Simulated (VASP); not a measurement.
# VCd2 (Fd-3m) in VASP: single point with r2SCAN

Aim: the single point of VCd2 with r2SCAN.

Everything below comes from runs of VASP 6.6.1. Logs are shortened: lines on timing, memory, paths and dates and some standing lists are left out, and cuts for length are marked.

## 1. The cell of the first run

Symmetry: Fd-3m, No. 227, cubic system. Conventional cell: a = 8.129 Å, b = 8.129 Å, c = 8.129 Å, α = 90.00°, β = 90.00°, γ = 90.00°. Within 4.4 Å of V (site symmetry -43m) lie 12 Cd at 3.37 Å and 4 V at 3.52 Å. Within 3.8 Å of Cd (site symmetry -3m) lie 6 Cd at 2.87 Å and 6 V at 3.37 Å.

## 2. Single point, r2SCAN

The input, POSCAR:

```
VCd2
1.0
    0.0000000000      4.0643290000      4.0643290000
    4.0643290000      0.0000000000      4.0643290000
    4.0643290000      4.0643290000      0.0000000000
V Cd
2 4
Direct
    0.0000000000      0.0000000000      0.0000000000
    0.2500000000      0.2500000000      0.2500000000
    0.6250000000      0.6250000000      0.6250000000
    0.1250000000      0.6250000000      0.6250000000
    0.6250000000      0.6250000000      0.1250000000
    0.6250000000      0.1250000000      0.6250000000
```

The input, INCAR.step1:

```
PREC     = Accurate       # precision mode
ENCUT    = 550            # plane-wave cutoff, eV
ISMEAR   = -1             # smearing method
SIGMA    = 0.1            # smearing width, eV
LREAL    = F              # projectors in reciprocal space
LASPH    = T              # aspherical terms in the spheres
NELM     = 120            # most SCF steps
NBANDS   = 46             # bands
GGA      = PE             # functional
ALGO     = Normal         # electronic algorithm
EDIFF    = 1E-5           # SCF threshold, eV
LWAVE    = T              # write WAVECAR
LCHARG   = F              # write CHGCAR
GGA_COMPAT= F
```

The input, INCAR.step2:

```
PREC     = Accurate       # precision mode
ENCUT    = 550            # plane-wave cutoff, eV
EDIFF    = 1E-6           # SCF threshold, eV
ISMEAR   = -1             # smearing method
SIGMA    = 0.1            # smearing width, eV
LREAL    = F              # projectors in reciprocal space
LASPH    = T              # aspherical terms in the spheres
NELM     = 120            # most SCF steps
ALGO     = Normal         # electronic algorithm
ISIF     = 2              # what is computed and relaxed
LWAVE    = F              # write WAVECAR
LCHARG   = F              # write CHGCAR
METAGGA  = R2SCAN         # meta-GGA
LMIXTAU  = T            
NBANDS   = 46             # bands
ISTART   = 1            
GGA_COMPAT= F
```

The input, KPOINTS:

```
regular mesh
0
Gamma
  7 7 7
```

Potentials or basis: VASP PAW PBE potentials, release 64 (V_sv, Cd).

Launch:

```bash
$ cat potpaw_PBE.64/V_sv/POTCAR potpaw_PBE.64/Cd/POTCAR > POTCAR
$ cp INCAR.step1 INCAR
$ mpirun -np 1 vasp_std > vasp.out
$ cp INCAR.step2 INCAR
$ mpirun -np 1 vasp_std > vasp.out
```

OUTCAR:

```text
PREC = Accurate
   ENCUT = 550
   EDIFF = 1E-6
   ISMEAR = -1
   LREAL = F
   LASPH = T
   NELM = 120
   ISIF = 2
   METAGGA = R2SCAN
   ISTART = 1

 ion  position               nearest neighbor table
   1  0.000  0.000  0.000-
   2  0.250  0.250  0.250-
   3  0.625  0.625  0.625-   4 2.87   5 2.87   6 2.87   5 2.87   6 2.87   4 2.87
   4  0.125  0.625  0.625-   3 2.87   5 2.87   6 2.87   3 2.87   5 2.87   6 2.87
   5  0.625  0.625  0.125-   3 2.87   3 2.87   4 2.87   6 2.87   6 2.87   4 2.87
   6  0.625  0.125  0.625-   3 2.87   5 2.87   3 2.87   4 2.87   5 2.87   4 2.87

  LATTYP: Found a face centered cubic cell.
 ALAT       =     8.1286580000

  Lattice vectors:

 A1 = (   0.0000000000,   4.0643290000,   4.0643290000)
 A2 = (   4.0643290000,   0.0000000000,   4.0643290000)
 A3 = (   4.0643290000,   4.0643290000,   0.0000000000)

Analysis of symmetry for initial positions (statically):
=====================================================================
 Subroutine PRICEL returns:
 Original cell was already a primitive cell.

 Routine SETGRP: Setting up the symmetry group for a
 face centered cubic supercell.

 Subroutine GETGRP returns: Found 48 space group operations
 (whereof 24 operations were pure point group operations)
 out of a pool of 48 trial point group operations.

The static configuration has the point symmetry T_d .
 The point group associated with its full space group is O_h .

Analysis of symmetry for dynamics (positions and initial velocities):
=====================================================================
 Subroutine PRICEL returns:
 Original cell was already a primitive cell.

 Routine SETGRP: Setting up the symmetry group for a
 face centered cubic supercell.

 Subroutine GETGRP returns: Found 48 space group operations
 (whereof 24 operations were pure point group operations)
 out of a pool of 48 trial point group operations.

The dynamic configuration has the point symmetry T_d .
 The point group associated with its full space group is O_h .

 Subroutine INISYM returns: Found 48 space group operations
 (whereof 24 operations are pure point group operations),
 and found     1 'primitive' translations

----------------------------------------------------------------------------------------

                                     Primitive cell

  volume of cell :     134.2754

  direct lattice vectors                    reciprocal lattice vectors
     0.000000000  4.064329000  4.064329000    -0.123021537  0.123021537  0.123021537
     4.064329000  0.000000000  4.064329000     0.123021537 -0.123021537  0.123021537
     4.064329000  4.064329000  0.000000000     0.123021537  0.123021537 -0.123021537

  length of vectors
     5.747829194  5.747829194  5.747829194     0.213079552  0.213079552  0.213079552

  position of ions in fractional coordinates (direct lattice)
     0.000000000  0.000000000  0.000000000
     0.250000000  0.250000000  0.250000000
     0.625000000  0.625000000  0.625000000
     0.125000000  0.625000000  0.625000000
     0.625000000  0.625000000  0.125000000
     0.625000000  0.125000000  0.625000000

  ion indices of the primitive-cell ions
   primitive index   ion index
                 1           1
                 2           2
                 3           3
                 4           4
                 5           5
                 6           6

----------------------------------------------------------------------------------------

 KPOINTS: regular mesh

Automatic generation of k-mesh.
 Grid dimensions read from file:
 generate k-points for:    7    7    7

 Generating k-lattice:

  Cartesian coordinates                     Fractional coordinates (reciprocal lattice)
    -0.017574505  0.017574505  0.017574505     0.142857143  0.000000000  0.000000000
     0.017574505 -0.017574505  0.017574505     0.000000000  0.142857143  0.000000000
     0.017574505  0.017574505 -0.017574505     0.000000000  0.000000000  0.142857143

  Length of vectors
     0.030439936  0.030439936  0.030439936

  Shift w.r.t. Gamma in fractional coordinates (k-lattice)
     0.000000000  0.000000000  0.000000000

 Subroutine IBZKPT returns following result:
 ===========================================

 Found     20 irreducible k-points:

 Following reciprocal coordinates:
            Coordinates               Weight
  0.000000  0.000000  0.000000      1.000000
  0.142857  0.000000  0.000000      8.000000
  0.285714  0.000000  0.000000      8.000000
  0.428571  0.000000  0.000000      8.000000
  0.142857  0.142857  0.000000      6.000000
  0.285714  0.142857  0.000000     24.000000
[... 12 lines left out ...]
 -0.428571  0.428571  0.142857     24.000000
 -0.285714  0.428571  0.142857     24.000000
   k-points           NKPTS =     20   k-points in BZ     NKDIM =     20   number of bands    NBANDS=     46
   number of dos      NEDOS =    301   number of ions     NIONS =      6
   total plane-waves  NPLWV = 110592
   dimension x,y,z NGX =    48 NGY =   48 NGZ =   48
   dimension x,y,z NGXF=    96 NGYF=   96 NGZF=   96
   ions per type =               2   4
   NGX,Y,Z   is equivalent  to a cutoff of  13.88, 13.88, 13.88 a.u.
   NGXF,Y,Z  is equivalent  to a cutoff of  27.77, 27.77, 27.77 a.u.
 SYSTEM =  unknown system
   PREC   = accura    normal or accurate (medium, high low for compatibility)
   ISTART =      1    job   : 0-new  1-cont  2-samecut
   ICHARG =      0    charge: 1-file 2-atom 10-const
   ISPIN  =      1    spin polarized calculation?
   LNONCOLLINEAR =      F non collinear calculations
   LSORBIT =      F    spin-orbit coupling
   LASPH  =      T    aspherical Exc in radial PAW
   ENCUT  =  550.0 eV  40.42 Ry    6.36 a.u.  10.99 10.99 10.99*2*pi/ulx,y,z
   NELM   =    120;   NELMIN=  2; NELMDL=  0     # of ELM steps
   EDIFF  = 0.1E-05   stopping-criterion for ELM
   LREAL  =      F    real-space projection
   EDIFFG = 0.1E-04   stopping-criterion for IOM
   NSW    =      0    number of steps for IOM
   IBRION =     -1    ionic relax: 0-MD 1-quasi-New 2-CG
   NFREE  =      0    steps in history (QN), initial steepest desc. (CG)
   ISIF   =      2    stress and relaxation
   ISYM   =      2    0-nonsym 1-usesym 2-fastsym
   POTIM  = 0.5000    time-step for ionic-motion
   TEBEG  =    0.0;   TEEND  =   0.0 temperature during run
   PSTRESS=    0.0 pullay stress
   NELECT =      74.0000    total number of electrons
   NUPDOWN=      -1.0000    fix difference up-down
   EMIN   =  10.00;   EMAX   =-10.00  energy-range for DOS
   EFERMI =   0.00;   METHOD = LEGACY
   ISMEAR =    -1;   SIGMA  =   0.10  broadening in eV -4-tet -1-fermi 0-gaus
   EFERMI_NEDOS =   21; number of points for ismear=-14 and -15
   IALGO  =     38    algorithm
   IMIX   =      4    mixing-type and parameters
     AMIX     =   0.40;   BMIX     =  1.00
     AMIX_MAG =   1.60;   BMIX_MAG =  1.00
  volume/ion in A,a.u.               =      22.38       151.02
  Fermi-wavevector in a.u.,A,eV,Ry     =   1.342208  2.536406 24.511206  1.801523
  Thomas-Fermi vector in A             =   2.470380
   LORBIT       =      0    0 simple, 1 ext, 2 COOP (PROOUT), +10 PAW based schemes
   METAGGA = R2SCAN    functional components
   LHFCALC =     F    Hartree Fock is set to
   AEXX    =    0.0000 exact exchange contribution
   IVDW    =     0    specifies the selected vdW correction
   LEPSILON=     F    determine dielectric tensor
   LRPA    =     F    only Hartree local field effects (RPA)
 non-spin polarized calculation
  energy-cutoff  :      550.00
  volume of cell :      134.28
 maximum number of plane-waves:      3956
 NGX is ok and might be reduce to    48

 number of electron      74.0000002 magnetization

 Free energy of the ion-electron system (eV)
  ---------------------------------------------------
  ext. energy  EPLUGINS =         0.00000000
  ---------------------------------------------------
  free energy    TOTEN  =      -104.11469907 eV

  energy without entropy =     -103.90488384  energy(sigma->0) =     -104.00979145

 E-fermi :   3.1309     XC(G=0): -11.5309

 val. band max:        3.1059598183   @ k =  -0.1429   0.1429   0.0000
 cond. band min:       3.1884751583   @ k =   0.2857   0.1429   0.0000
 fundamental gap:      0.0825153399
 Fermi energy:         3.1308732438

 k-point     1 :       0.0000    0.0000    0.0000
  band No.  band energies     occupation
      1     -64.0843      2.00000
      2     -64.0810      2.00000
      3     -36.7851      2.00000
      4     -36.7851      2.00000
      5     -36.7851      2.00000
      6     -36.7701      2.00000
[... 38 lines left out ...]
     45       5.2946      0.00000
     46       5.2946      0.00000

 k-point     2 :       0.1429    0.0000    0.0000
  band No.  band energies     occupation
      1     -64.0841      2.00000
      2     -64.0811      2.00000
      3     -36.7853      2.00000
      4     -36.7853      2.00000
      5     -36.7848      2.00000
      6     -36.7704      2.00000
[... 38 lines left out ...]
     45       5.6643      0.00000
     46       5.6643      0.00000

 k-point     3 :       0.2857    0.0000    0.0000
  band No.  band energies     occupation
      1     -64.0838      2.00000
      2     -64.0814      2.00000
      3     -36.7858      2.00000
      4     -36.7858      2.00000
      5     -36.7843      2.00000
      6     -36.7710      2.00000
[... 38 lines left out ...]
     45       5.5038      0.00000
     46       6.0664      0.00000

 k-point     4 :       0.4286    0.0000    0.0000
  band No.  band energies     occupation
      1     -64.0835      2.00000
      2     -64.0817      2.00000
      3     -36.7862      2.00000
      4     -36.7862      2.00000
      5     -36.7838      2.00000
      6     -36.7715      2.00000
[... 724 lines left out ...]
     45       6.1251      0.00000
     46       6.9029      0.00000

 k-point    19 :      -0.4286    0.4286    0.1429
  band No.  band energies     occupation
      1     -64.0829      2.00000
      2     -64.0823      2.00000
      3     -36.7874      2.00000
      4     -36.7872      2.00000
      5     -36.7793      2.00000
      6     -36.7760      2.00000
[... 38 lines left out ...]
     45       6.5763      0.00000
     46       7.7423      0.00000

 k-point    20 :      -0.2857    0.4286    0.1429
  band No.  band energies     occupation
      1     -64.0828      2.00000
      2     -64.0824      2.00000
      3     -36.7876      2.00000
      4     -36.7872      2.00000
      5     -36.7790      2.00000
      6     -36.7762      2.00000
[... 38 lines left out ...]
     45       6.3260      0.00000
     46       6.3613      0.00000

------------------------ aborting loop because EDIFF is reached ----------------------------------------

  FORCE on cell =-STRESS in cart. coord.  units (eV):
  Direction    XX          YY          ZZ          XY          YZ          ZX
  --------------------------------------------------------------------------------------
  -------------------------------------------------------------------------------------
  Total       -9.8313932     -9.8313932     -9.8313932      0.0000000      0.0000000     -0.0000000
  in kB     -117.3083924   -117.3083924   -117.3083924      0.0000000      0.0000000     -0.0000000
  external PRESSURE =    -117.3083924 kB  Pullay stress =       0.0000000 kB

 VOLUME and BASIS-vectors are now :
 -----------------------------------------------------------------------------
  energy-cutoff  :      550.00
  volume of cell :      134.28
      direct lattice vectors                 reciprocal lattice vectors
     0.000000000  4.064329000  4.064329000    -0.123021537  0.123021537  0.123021537
     4.064329000  0.000000000  4.064329000     0.123021537 -0.123021537  0.123021537
     4.064329000  4.064329000  0.000000000     0.123021537  0.123021537 -0.123021537

 POSITION                                       TOTAL-FORCE (eV/Angst)
 -----------------------------------------------------------------------------------
      0.00000      0.00000      0.00000        -0.000000     -0.000000     -0.000000
      2.03216      2.03216      2.03216         0.000000      0.000000      0.000000
      5.08041      5.08041      5.08041         0.000000     -0.000000      0.000000
      5.08041      3.04825      3.04825         0.000000     -0.000000      0.000000
      3.04825      3.04825      5.08041         0.000000     -0.000000      0.000000
      3.04825      5.08041      3.04825         0.000000     -0.000000      0.000000
 -----------------------------------------------------------------------------------
    total drift:                                0.000000      0.000000     -0.000000

  FREE ENERGIE OF THE ION-ELECTRON SYSTEM (eV)
  ---------------------------------------------------
  free  energy   TOTEN  =      -104.1146990680 eV

  energy  without entropy=     -103.9048838390  energy(sigma->0) =     -104.00979145
```

It took 19 min on 1 thread of Intel Xeon 8259CL, shared host; peak memory 0.42 GiB.

What came out:

```yaml
Free_energy: -104.1147 eV
Pressure: -11.7 GPa
Band_gap_on_the_k_mesh: zero (bands 37 and 38 overlap by 0.90 eV)
```

Caveat: the cell stands under tension; the PAW data sets were made with another functional, which shifts forces and pressure a little.

The gap in the log of VASP goes by the Fermi energy; the results here count the filled bands.